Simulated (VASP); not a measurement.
# WS2 in VASP: a series of runs, part 2 of 3

VASP 6.6.1.

## (3) Single point, PBE+D3(BJ) (strain along c alone, the other axes held: -3.0 %, then relaxed in part)

The input, INCAR:

```
SYSTEM = WS2
PREC = Accurate ; ENCUT = 520
EDIFF = 1E-7 ; ISMEAR = 0
SIGMA = 0.02 ; LREAL = .FALSE.
LASPH = .TRUE. ; NELM = 60
ALGO = Normal ; ISIF = 2
LWAVE = .FALSE. ; LCHARG = .FALSE.
GGA = PE ; IVDW = 12
NBANDS = 35
```

The input, KPOINTS:

```
regular mesh
0
G
  12 12 4
  0 0 0
```

The input, POSCAR:

```
WS2
1.0
    3.1541811833      0.0000000000      0.0000000000
   -1.5770905917      2.7316010329      0.0000000000
    0.0000000000      0.0000000000     11.7815441528
W S
2 4
Direct
    0.3333333333      0.6666666667      0.7500000000
    0.6666666667      0.3333333333      0.2500000000
    0.3333333333      0.6666666667      0.1168302177
    0.6666666667      0.3333333333      0.6168302177
    0.3333333333      0.6666666667      0.3831697823
    0.6666666667      0.3333333333      0.8831697823
```

Potentials or basis: VASP PAW PBE potentials, release 64 (W_sv, S).

Started as:

```
> cat potpaw_PBE.64/W_sv/POTCAR potpaw_PBE.64/S/POTCAR > POTCAR
> mpirun -np 1 vasp_std > vasp.out
```

OUTCAR:

```text
SYSTEM = WS2
   PREC = Accurate
   ENCUT = 520
   EDIFF = 1E-7
   ISMEAR = 0
   LREAL = .FALSE.
   LASPH = .TRUE.
   NELM = 60
   ISIF = 2
   GGA = PE
   IVDW = 12
 IVDW          = 12

 ion  position               nearest neighbor table
   1  0.333  0.667  0.750-   4 2.40   6 2.40   4 2.40   6 2.40   4 2.40   6 2.40
   2  0.667  0.333  0.250-   3 2.40   5 2.40   3 2.40   5 2.40   3 2.40   5 2.40
   3  0.333  0.667  0.117-   2 2.40   2 2.40   2 2.40
   4  0.667  0.333  0.617-   1 2.40   1 2.40   1 2.40
   5  0.333  0.667  0.383-   2 2.40   2 2.40   2 2.40
   6  0.667  0.333  0.883-   1 2.40   1 2.40   1 2.40

  LATTYP: Found a hexagonal cell.
 ALAT       =     3.1541811833
 C/A-ratio  =     3.7352147731

  Lattice vectors:

 A1 = (   3.1541811833,   0.0000000000,   0.0000000000)
 A2 = (  -1.5770905917,   2.7316010329,   0.0000000000)
 A3 = (   0.0000000000,   0.0000000000,  11.7815441528)

Analysis of symmetry for initial positions (statically):
=====================================================================
 Subroutine PRICEL returns:
 Original cell was already a primitive cell.

 Routine SETGRP: Setting up the symmetry group for a
 hexagonal supercell.

 Subroutine GETGRP returns: Found 24 space group operations
 (whereof 12 operations were pure point group operations)
 out of a pool of 24 trial point group operations.

The static configuration has the point symmetry D_3d.
 The point group associated with its full space group is D_6h.

Analysis of symmetry for dynamics (positions and initial velocities):
=====================================================================
 Subroutine PRICEL returns:
 Original cell was already a primitive cell.

 Routine SETGRP: Setting up the symmetry group for a
 hexagonal supercell.

 Subroutine GETGRP returns: Found 24 space group operations
 (whereof 12 operations were pure point group operations)
 out of a pool of 24 trial point group operations.

The dynamic configuration has the point symmetry D_3d.
 The point group associated with its full space group is D_6h.
[... 130 lines left out ...]
  Thomas-Fermi vector in A             =   2.440474
   LORBIT       =      0    0 simple, 1 ext, 2 COOP (PROOUT), +10 PAW based schemes
   GGA     = PE    functional components
   LHFCALC =     F    Hartree Fock is set to
   AEXX    =    0.0000 exact exchange contribution
   IVDW    =    12    specifies the selected vdW correction
   LEPSILON=     F    determine dielectric tensor
   LRPA    =     F    only Hartree local field effects (RPA)
 non-spin polarized calculation
 Gauss-broadening in eV      SIGMA  =   0.02
  energy-cutoff  :      520.00
  volume of cell :      101.51
 maximum number of plane-waves:      2760
 NGX is ok and might be reduce to    24

 number of electron      51.9999999 magnetization

 Free energy of the ion-electron system (eV)
  ---------------------------------------------------
  ext. energy  EPLUGINS =         0.00000000
  ---------------------------------------------------
  free energy    TOTEN  =       -47.07888687 eV

  energy without entropy =      -47.07888687  energy(sigma->0) =      -47.07888687

 E-fermi :   8.5601     XC(G=0): -11.2827

 val. band max:        8.2632804427   @ k =   0.0000   0.0000   0.0000
 cond. band min:       9.0054530300   @ k =   0.1667   0.1667   0.0000
 fundamental gap:      0.7421725873
 Fermi energy:         8.5601237867

 k-point     1 :       0.0000    0.0000    0.0000
  band No.  band energies     occupation
      1     -66.5152      2.00000
      2     -66.5152      2.00000
      3     -30.7749      2.00000
      4     -30.7748      2.00000
      5     -30.6002      2.00000
      6     -30.6002      2.00000
[... 901 lines left out ...]
     34      12.1837      0.00000
     35      13.8055      0.00000

 [... further k-points ...]

------------------------ aborting loop because EDIFF is reached ----------------------------------------

 Edisp (eV)   -2.69818

 E8    (eV) :    -1.1347

  FORCE on cell =-STRESS in cart. coord.  units (eV):
  Direction    XX          YY          ZZ          XY          YZ          ZX
  --------------------------------------------------------------------------------------
  -------------------------------------------------------------------------------------
  Total       0.24414     0.24414     1.60280    -0.00000    -0.00000    -0.00000
  in kB       3.85341     3.85341    25.29785    -0.00000    -0.00000    -0.00000
  external pressure =       11.00 kB  Pullay stress =        0.00 kB

 VOLUME and BASIS-vectors are now :
 -----------------------------------------------------------------------------
  energy-cutoff  :      520.00
  volume of cell :      101.51
      direct lattice vectors                 reciprocal lattice vectors
     3.154181183  0.000000000  0.000000000     0.317039492  0.183042836  0.000000000
    -1.577090592  2.731601033  0.000000000     0.000000000  0.366085672  0.000000000
     0.000000000  0.000000000 11.781544153     0.000000000  0.000000000  0.084878517

 POSITION                                       TOTAL-FORCE (eV/Angst)
 -----------------------------------------------------------------------------------
     -0.00000      1.82107      8.83616         0.000000      0.000000      0.000000
      1.57709      0.91053      2.94539         0.000000     -0.000000      0.000000
     -0.00000      1.82107      1.37644        -0.000000      0.000000     -0.002781
      1.57709      0.91053      7.26721        -0.000000     -0.000000     -0.002781
     -0.00000      1.82107      4.51433        -0.000000      0.000000      0.002781
      1.57709      0.91053     10.40510         0.000000      0.000000      0.002781
 -----------------------------------------------------------------------------------
    total drift:                               -0.000000      0.000000     -0.000000

  FREE ENERGIE OF THE ION-ELECTRON SYSTEM (eV)
  ---------------------------------------------------
  free  energy   TOTEN  =       -49.7770630132 eV

  energy  without entropy=      -49.7770630132  energy(sigma->0) =      -49.77706301
```

OSZICAR:

```text
N       E                     dE             d eps       ncg     rms          rms(c)
DAV:   1     0.510865126498E+03    0.51087E+03   -0.28258E+04  4302   0.149E+03
DAV:   2    -0.166782575277E+02   -0.52754E+03   -0.50906E+03  4566   0.416E+02
DAV:   3    -0.489574728575E+02   -0.32279E+02   -0.31680E+02  4920   0.976E+01
DAV:   4    -0.497197694445E+02   -0.76230E+00   -0.75884E+00  4797   0.156E+01
DAV:   5    -0.497345481042E+02   -0.14779E-01   -0.14767E-01  4851   0.229E+00    0.386E+01
DAV:   6    -0.474383365190E+02    0.22962E+01   -0.80647E+00  4537   0.192E+01    0.167E+01
DAV:   7    -0.472249937513E+02    0.21334E+00   -0.26538E+00  4283   0.846E+00    0.679E+00
DAV:   8    -0.470793550205E+02    0.14564E+00   -0.41156E-01  4475   0.443E+00    0.231E+00
DAV:   9    -0.470820852279E+02   -0.27302E-02   -0.52921E-02  4810   0.119E+00    0.123E+00
DAV:  10    -0.470794076129E+02    0.26776E-02   -0.27609E-02  4749   0.107E+00    0.412E-01
DAV:  11    -0.470789130313E+02    0.49458E-03   -0.46682E-03  4376   0.424E-01    0.194E-01
DAV:  12    -0.470788787367E+02    0.34295E-04   -0.17981E-04  4502   0.794E-02    0.968E-02
DAV:  13    -0.470788868381E+02   -0.81014E-05   -0.40551E-05  4424   0.379E-02    0.589E-02
DAV:  14    -0.470788883247E+02   -0.14867E-05   -0.28244E-05  4755   0.311E-02    0.434E-02
DAV:  15    -0.470788868269E+02    0.14978E-05   -0.41213E-06  4597   0.140E-02    0.254E-02
DAV:  16    -0.470788867801E+02    0.46819E-07   -0.13846E-06  4149   0.473E-03    0.106E-02
DAV:  17    -0.470788868741E+02   -0.93993E-07   -0.17552E-07  2871   0.191E-03
   1 F= -.49777063E+02 E0= -.49777063E+02  d E =-.418151-100
```

stdout:

```text
POSCAR found type information on POSCAR W S
 POSCAR found :  2 types and       6 ions
 scaLAPACK will be used
 LDA part: xc-table for (Slater+PW92), standard interpolation
 POSCAR, INCAR and KPOINTS ok, starting setup
 FFT: planning ... GRIDC
 FFT: planning ... GRID_SOFT
 FFT: planning ... GRID
 WAVECAR not read
 entering main loop
```

It took 2.7 min on 1 thread of Intel Xeon Platinum 8259CL at 2.50GHz (Skylake/Cascade Lake), shared host; peak memory 0.32 GiB.

Results:

* Free energy: -49.7771 eV
* Pressure: 1.1 GPa
* Band gap on the k mesh: 0.74 eV (least direct gap 1.79 eV)
* Dispersion energy per atom: -0.450 eV

Forces on the atoms (eV/Å):
```
W    0.000  0.000  0.000
W    0.000  0.000  0.000
S    0.000  0.000 -0.003
S    0.000  0.000 -0.003
S    0.000  0.000  0.003
S    0.000  0.000  0.003
```

Stress tensor (GPa, compression positive):
```
0.39 0.00 0.00
0.00 0.39 0.00
0.00 0.00 2.53
```

Caveat: the cell differs from its parent crystal (strain along c alone, the other axes held: -3.0 %, then relaxed in part); spin-orbit coupling is left out, which moves the levels of the heavy elements. A k mesh can miss the band edges.

(Part 2 of 3 ends here.)
